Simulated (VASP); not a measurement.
# Ti (P6_3/mmc) in VASP: a series of runs

The runs below take Ti through single point, with B3LYP, PBEsol-based global hybrid with 25 % exact exchange.

Program: VASP 6.6.1. These are calculated values, not measurements. Logs are shortened: lines on timing, memory, paths and dates and some standing lists are left out, and cuts for length are marked.

## 1. The cell of the first run

The structure is hexagonal, space group P6_3/mmc (No. 194). The conventional cell has a = 2.950 Å, b = 2.950 Å, c = 4.680 Å, α = 90.00°, β = 90.00°, γ = 120.00°. Ti (site symmetry -6m2) has 12 Ti at 2.89 to 2.95 Å within 3.8 Å.

## 2. Single point, B3LYP

File POSCAR:

```
Ti
1.0
    2.9500000000      0.0000000000      0.0000000000
   -1.4750000000      2.5547749412      0.0000000000
    0.0000000000      0.0000000000      4.6800000000
Ti
2
Direct
    0.6666666667      0.3333333333      0.7500000000
    0.3333333333      0.6666666667      0.2500000000
```

File INCAR.step1:

```
PREC = Accurate
ENCUT = 520
EDIFF = 1E-5
ISMEAR = -1
SIGMA = 0.05
LREAL = False
LASPH = True
NELM = 60
ALGO = Normal
ISIF = 2
LWAVE = True
LCHARG = False
GGA = PE
NBANDS = 19
```

File INCAR.step2:

```
PREC = Accurate
ENCUT = 520
EDIFF = 1E-7
ISMEAR = -1
SIGMA = 0.05
LREAL = False
LASPH = True
NELM = 60
ALGO = Normal
ISIF = 2
LWAVE = False
LCHARG = False
GGA = B3
LHFCALC = True
AEXX = 0.2
AGGAX = 0.72
AGGAC = 0.81
ALDAC = 0.19
PRECFOCK = Normal
ISTART = 1
NBANDS = 19
```

File KPOINTS:

```
regular mesh
0
Gamma
  5 5 3
```

Potentials or basis: VASP PAW PBE potentials, release 64 (Ti_sv).

Started as:

```sh
$ cat potpaw_PBE.64/Ti_sv/POTCAR > POTCAR
$ cp INCAR.step1 INCAR
$ mpirun -np 1 vasp_std > vasp.out
$ cp INCAR.step2 INCAR
$ mpirun -np 1 vasp_std > vasp.out
```

OUTCAR:

```text
PREC = Accurate
   ENCUT = 520
   EDIFF = 1E-7
   ISMEAR = -1
   LREAL = False
   LASPH = True
   NELM = 60
   ISIF = 2
   GGA = B3
   LHFCALC = True
   AEXX = 0.2
   PRECFOCK = Normal
   ISTART = 1

 ion  position               nearest neighbor table
   1  0.667  0.333  0.750-   2 2.89   2 2.89   2 2.89   2 2.89   2 2.89   2 2.89
   2  0.333  0.667  0.250-   1 2.89   1 2.89   1 2.89   1 2.89   1 2.89   1 2.89

  LATTYP: Found a hexagonal cell.
 ALAT       =     2.9500000000
 C/A-ratio  =     1.5864406780

  Lattice vectors:

 A1 = (   2.9500000000,   0.0000000000,   0.0000000000)
 A2 = (  -1.4750000000,   2.5547749412,   0.0000000000)
 A3 = (   0.0000000000,   0.0000000000,   4.6800000000)

Analysis of symmetry for initial positions (statically):
=====================================================================
 Subroutine PRICEL returns:
 Original cell was already a primitive cell.

 Routine SETGRP: Setting up the symmetry group for a
 hexagonal supercell.

 Subroutine GETGRP returns: Found 24 space group operations
 (whereof 12 operations were pure point group operations)
 out of a pool of 24 trial point group operations.

The static configuration has the point symmetry D_3d.
 The point group associated with its full space group is D_6h.

Analysis of symmetry for dynamics (positions and initial velocities):
=====================================================================
 Subroutine PRICEL returns:
 Original cell was already a primitive cell.

 Routine SETGRP: Setting up the symmetry group for a
 hexagonal supercell.

 Subroutine GETGRP returns: Found 24 space group operations
 (whereof 12 operations were pure point group operations)
 out of a pool of 24 trial point group operations.

The dynamic configuration has the point symmetry D_3d.
 The point group associated with its full space group is D_6h.

 Subroutine INISYM returns: Found 24 space group operations
 (whereof 12 operations are pure point group operations),
 and found     1 'primitive' translations

----------------------------------------------------------------------------------------

                                     Primitive cell

  volume of cell :      35.2712

  direct lattice vectors                    reciprocal lattice vectors
     2.950000000  0.000000000  0.000000000     0.338983051  0.195711956  0.000000000
    -1.475000000  2.554774941  0.000000000     0.000000000  0.391423911  0.000000000
     0.000000000  0.000000000  4.680000000     0.000000000  0.000000000  0.213675214

  length of vectors
     2.950000000  2.950000000  4.680000000     0.391423911  0.391423911  0.213675214

  position of ions in fractional coordinates (direct lattice)
     0.666666667  0.333333333  0.750000000
     0.333333333  0.666666667  0.250000000

  ion indices of the primitive-cell ions
   primitive index   ion index
                 1           1
                 2           2

----------------------------------------------------------------------------------------

 KPOINTS: regular mesh

Automatic generation of k-mesh.
 Grid dimensions read from file:
 generate k-points for:    5    5    3

 Generating k-lattice:

  Cartesian coordinates                     Fractional coordinates (reciprocal lattice)
     0.067796610  0.039142391  0.000000000     0.200000000 -0.000000000  0.000000000
     0.000000000  0.078284782  0.000000000     0.000000000  0.200000000  0.000000000
     0.000000000  0.000000000  0.071225071     0.000000000  0.000000000  0.333333333

  Length of vectors
     0.078284782  0.078284782  0.071225071

  Shift w.r.t. Gamma in fractional coordinates (k-lattice)
     0.000000000  0.000000000  0.000000000

 Subroutine IBZKPT returns following result:
 ===========================================

 Found     10 irreducible k-points:

 Following reciprocal coordinates:
            Coordinates               Weight
  0.000000  0.000000  0.000000      1.000000
  0.200000  0.000000  0.000000      6.000000
  0.400000  0.000000  0.000000      6.000000
  0.200000  0.200000  0.000000      6.000000
  0.400000  0.200000  0.000000      6.000000
  0.000000  0.000000  0.333333      2.000000
  0.200000  0.000000  0.333333     12.000000
  0.400000  0.000000  0.333333     12.000000
  0.200000  0.200000  0.333333     12.000000
  0.400000  0.200000  0.333333     12.000000
   k-points           NKPTS =     10   k-points in BZ     NKDIM =     75   number of bands    NBANDS=     19
   number of dos      NEDOS =    301   number of ions     NIONS =      2
   total plane-waves  NPLWV =  20736
   dimension x,y,z NGX =    24 NGY =   24 NGZ =   36
   dimension x,y,z NGXF=    48 NGYF=   48 NGZF=   72
   ions per type =               2
   NGX,Y,Z   is equivalent  to a cutoff of  13.53, 13.53, 12.79 a.u.
   NGXF,Y,Z  is equivalent  to a cutoff of  27.05, 27.05, 25.58 a.u.
 SYSTEM =  unknown system
   PREC   = accura    normal or accurate (medium, high low for compatibility)
   ISTART =      1    job   : 0-new  1-cont  2-samecut
   ICHARG =      0    charge: 1-file 2-atom 10-const
   ISPIN  =      1    spin polarized calculation?
   LNONCOLLINEAR =      F non collinear calculations
   LSORBIT =      F    spin-orbit coupling
   LASPH  =      T    aspherical Exc in radial PAW
   ENCUT  =  520.0 eV  38.22 Ry    6.18 a.u.   5.49  5.49  8.70*2*pi/ulx,y,z
   NELM   =     60;   NELMIN=  2; NELMDL=  0     # of ELM steps
   EDIFF  = 0.1E-06   stopping-criterion for ELM
   LREAL  =      F    real-space projection
   EDIFFG = 0.1E-05   stopping-criterion for IOM
   NSW    =      0    number of steps for IOM
   IBRION =     -1    ionic relax: 0-MD 1-quasi-New 2-CG
   NFREE  =      0    steps in history (QN), initial steepest desc. (CG)
   ISIF   =      2    stress and relaxation
   ISYM   =      3    0-nonsym 1-usesym 2-fastsym
   POTIM  = 0.5000    time-step for ionic-motion
   TEBEG  =    0.0;   TEEND  =   0.0 temperature during run
   PSTRESS=    0.0 pullay stress
   NELECT =      24.0000    total number of electrons
   NUPDOWN=      -1.0000    fix difference up-down
   EMIN   =  10.00;   EMAX   =-10.00  energy-range for DOS
   EFERMI =   0.00;   METHOD = LEGACY
   ISMEAR =    -1;   SIGMA  =   0.05  broadening in eV -4-tet -1-fermi 0-gaus
   EFERMI_NEDOS =   21; number of points for ismear=-14 and -15
   IALGO  =     38    algorithm
   IMIX   =      1    mixing-type and parameters
     AMIX     =   0.40;   BMIX     =  1.00
     AMIX_MAG =   1.60;   BMIX_MAG =  1.00
  volume/ion in A,a.u.               =      17.64       119.01
  Fermi-wavevector in a.u.,A,eV,Ry     =   1.439920  2.721055 28.209912  2.073370
  Thomas-Fermi vector in A             =   2.558722
   LORBIT       =      0    0 simple, 1 ext, 2 COOP (PROOUT), +10 PAW based schemes
   GGA     = B3    functional components
   LHFCALC =     T    Hartree Fock is set to
   PRECFOCK=normal    Normal, Fast or Accurate (Low or Medium for compatibility)
   ENCUT4O =  -1.0   cutoff for four orbital integrals eV
   NKREDX  =     1    reduce k-point grid by
   NKREDY  =     1    reduce k-point grid by
   NKREDZ  =     1    reduce k-point grid by
   AEXX    =    0.2000 exact exchange contribution
   HFSCREEN=    0.0000 screening length (either q_TF or 0.3 A-1)
   HFSCREENC=   0.0000 screening length for correlation (either q_TF or 0.3 A-1)
   ENCUTFOCK=  -1.0 apply spherical cutoff to Coloumb kernel
   IVDW    =     0    specifies the selected vdW correction
   LEPSILON=     F    determine dielectric tensor
   LRPA    =     F    only Hartree local field effects (RPA)
 non-spin polarized calculation
  energy-cutoff  :      520.00
  volume of cell :       35.27
 maximum number of plane-waves:       965
 NGX is ok and might be reduce to    24

 number of electron      24.0000002 magnetization

 Free energy of the ion-electron system (eV)
  ---------------------------------------------------
  ext. energy  EPLUGINS =         0.00000000
  ---------------------------------------------------
  free energy    TOTEN  =       -17.93332987 eV

  energy without entropy =      -17.92296112  energy(sigma->0) =      -17.92814549

 E-fermi :   8.5502     XC(G=0):  -9.1816

 val. band max:        8.2166194609   @ k =   0.4000   0.2000   0.3333
 cond. band min:       8.5845577248   @ k =   0.2000   0.0000   0.3333
 fundamental gap:      0.3679382639
 Fermi energy:         8.5501836920

 k-point     1 :       0.0000    0.0000    0.0000
  band No.  band energies     occupation
      1     -52.5313      2.00000
      2     -52.3928      2.00000
      3     -27.9629      2.00000
      4     -27.3016      2.00000
      5     -27.3016      2.00000
      6     -27.2351      2.00000
[... 11 lines left out ...]
     18      10.9376      0.00000
     19      12.4238      0.00000

 k-point     2 :       0.2000    0.0000    0.0000
  band No.  band energies     occupation
      1     -52.4944      2.00000
      2     -52.3795      2.00000
      3     -27.8735      2.00000
      4     -27.4691      2.00000
      5     -27.3731      2.00000
      6     -27.3518      2.00000
[... 11 lines left out ...]
     18      11.1141      0.00000
     19      12.7063      0.00000

 k-point     3 :       0.4000    0.0000    0.0000
  band No.  band energies     occupation
      1     -52.4259      2.00000
      2     -52.3661      2.00000
      3     -27.7516      2.00000
      4     -27.6855      2.00000
      5     -27.6232      2.00000
      6     -27.4273      2.00000
[... 11 lines left out ...]
     18      12.5357      0.00000
     19      12.9180      0.00000

 k-point     4 :       0.2000    0.2000    0.0000
  band No.  band energies     occupation
      1     -52.4408      2.00000
      2     -52.3669      2.00000
      3     -27.7311      2.00000
      4     -27.6194      2.00000
      5     -27.5980      2.00000
      6     -27.4161      2.00000
[... 11 lines left out ...]
     18      12.5834      0.00000
     19      12.7239      0.00000

 k-point     5 :       0.4000    0.2000    0.0000
  band No.  band energies     occupation
      1     -52.3970      2.00000
      2     -52.3696      2.00000
      3     -27.7444      2.00000
      4     -27.6183      2.00000
      5     -27.5880      2.00000
      6     -27.5318      2.00000
[... 11 lines left out ...]
     18      12.7007      0.00000
     19      14.2461      0.00000

 k-point     6 :       0.0000    0.0000    0.3333
  band No.  band energies     occupation
      1     -52.4969      2.00000
      2     -52.4277      2.00000
      3     -27.7858      2.00000
      4     -27.4234      2.00000
      5     -27.2768      2.00000
      6     -27.2768      2.00000
[... 11 lines left out ...]
     18      11.6559      0.00000
     19      12.3946      0.00000

 k-point     7 :       0.2000    0.0000    0.3333
  band No.  band energies     occupation
      1     -52.4658      2.00000
      2     -52.4083      2.00000
      3     -27.7649      2.00000
      4     -27.5281      2.00000
      5     -27.4021      2.00000
      6     -27.3204      2.00000
[... 11 lines left out ...]
     18      11.6994      0.00000
     19      12.4466      0.00000

 k-point     8 :       0.4000    0.0000    0.3333
  band No.  band energies     occupation
      1     -52.4108      2.00000
      2     -52.3809      2.00000
      3     -27.8419      2.00000
      4     -27.7586      2.00000
      5     -27.4794      2.00000
      6     -27.3873      2.00000
[... 11 lines left out ...]
     18      12.4115      0.00000
     19      12.6602      0.00000

 k-point     9 :       0.2000    0.2000    0.3333
  band No.  band energies     occupation
      1     -52.4223      2.00000
      2     -52.3853      2.00000
      3     -27.7761      2.00000
      4     -27.6917      2.00000
      5     -27.4582      2.00000
      6     -27.4494      2.00000
[... 11 lines left out ...]
     18      12.4829      0.00000
     19      12.8958      0.00000

 k-point    10 :       0.4000    0.2000    0.3333
  band No.  band energies     occupation
      1     -52.3900      2.00000
      2     -52.3763      2.00000
      3     -27.8111      2.00000
      4     -27.7570      2.00000
      5     -27.5606      2.00000
      6     -27.4583      2.00000
[... 11 lines left out ...]
     18      12.6370      0.00000
     19      14.4760      0.00000

------------------------ aborting loop because EDIFF is reached ----------------------------------------

  FORCE on cell =-STRESS in cart. coord.  units (eV):
  Direction    XX          YY          ZZ          XY          YZ          ZX
  --------------------------------------------------------------------------------------
  -------------------------------------------------------------------------------------
  Total       -0.3850098     -0.3850098     -0.6618805      0.0000000      0.0000000      0.0000000
  in kB      -17.4888726    -17.4888726    -30.0655853      0.0000000      0.0000000      0.0000000
  external PRESSURE =     -21.6811102 kB  Pullay stress =       0.0000000 kB

 VOLUME and BASIS-vectors are now :
 -----------------------------------------------------------------------------
  energy-cutoff  :      520.00
  volume of cell :       35.27
      direct lattice vectors                 reciprocal lattice vectors
     2.950000000  0.000000000  0.000000000     0.338983051  0.195711956  0.000000000
    -1.475000000  2.554774941  0.000000000     0.000000000  0.391423911  0.000000000
     0.000000000  0.000000000  4.680000000     0.000000000  0.000000000  0.213675214

 POSITION                                       TOTAL-FORCE (eV/Angst)
 -----------------------------------------------------------------------------------
      1.47500      0.85159      3.51000         0.000000     -0.000000      0.000000
     -0.00000      1.70318      1.17000        -0.000000      0.000000      0.000000
 -----------------------------------------------------------------------------------
    total drift:                                0.000001      0.000001     -0.000002

  FREE ENERGIE OF THE ION-ELECTRON SYSTEM (eV)
  ---------------------------------------------------
  free  energy   TOTEN  =       -17.9333298669 eV

  energy  without entropy=      -17.9229611192  energy(sigma->0) =      -17.92814549
```

It took 38 min on 1 thread of Intel Xeon 8259CL, shared host; peak memory 0.17 GiB.

What came out:

```
Free energy            : -17.9333 eV
Pressure               : -2.2 GPa
Band gap on the k mesh : zero (bands 12 and 13 overlap by 1.56 eV)
```

Caveat: the k points lie up to 0.49 Å⁻¹ apart, too coarse for converged energies and pressures of a metal; the PAW data sets were made with another functional, which shifts forces and pressure a little.

## 3. Single point, PBEsol-based global hybrid with 25 % exact exchange

POSCAR is that of step 2.

File INCAR.step1:

```
SYSTEM = Ti
  PREC = Accurate
  ENCUT = 520
  EDIFF = 1E-5
  ISMEAR = -1
  SIGMA = 0.05
  LREAL = .FALSE.
  LASPH = .TRUE.
  NELM = 60
  ALGO = Normal
  ISIF = 2
  LWAVE = .TRUE.
  LCHARG = .FALSE.
  GGA = PE
  NBANDS = 19
```

File INCAR.step2:

```
SYSTEM = Ti
  PREC = Accurate
  ENCUT = 520
  EDIFF = 1E-7
  ISMEAR = -1
  SIGMA = 0.05
  LREAL = .FALSE.
  LASPH = .TRUE.
  NELM = 60
  ALGO = Normal
  ISIF = 2
  LWAVE = .FALSE.
  LCHARG = .FALSE.
  GGA = PS
  LHFCALC = .TRUE.
  AEXX = 0.25
  PRECFOCK = Normal
  ISTART = 1
  NBANDS = 19
```

File KPOINTS:

```
Automatic mesh
0
G
  5 5 3
  0 0 0
```

Potentials or basis: VASP PAW PBE potentials, release 64 (Ti_sv).

Started as:

```sh
$ cat potpaw_PBE.64/Ti_sv/POTCAR > POTCAR
$ cp INCAR.step1 INCAR
$ mpirun -np 1 vasp_std > vasp.out
$ cp INCAR.step2 INCAR
$ mpirun -np 1 vasp_std > vasp.out
```

Wall time 43 min (1 thread of Intel Xeon 8259CL, shared host); peak memory 0.17 GiB.

It converged, with:

| Item | Value |
| --- | --- |
| Free energy | -21.6198 eV |
| Pressure | -7.7 GPa |
| Band gap on the k mesh | zero (bands 12 and 13 overlap by 1.78 eV) |

Stress tensor (GPa, compression positive):
```
-6.97  0.00  0.00
 0.00 -6.97  0.00
 0.00  0.00 -9.27
```

Levels at points of the mesh, in eV from the Fermi level:
```tsv
k point	band 10	band 11	band 12	band 13	band 14	band 15
(0.00, 0.00, 0.00)	-3.88	0.44	1.37	1.37	1.61	2.08
```

Caveat: the k points lie up to 0.49 Å⁻¹ apart, too coarse for converged energies and pressures of a metal; the PAW data sets were made with another functional, which shifts forces and pressure a little.

The gap in the log of VASP goes by the Fermi energy; the results here count the filled bands.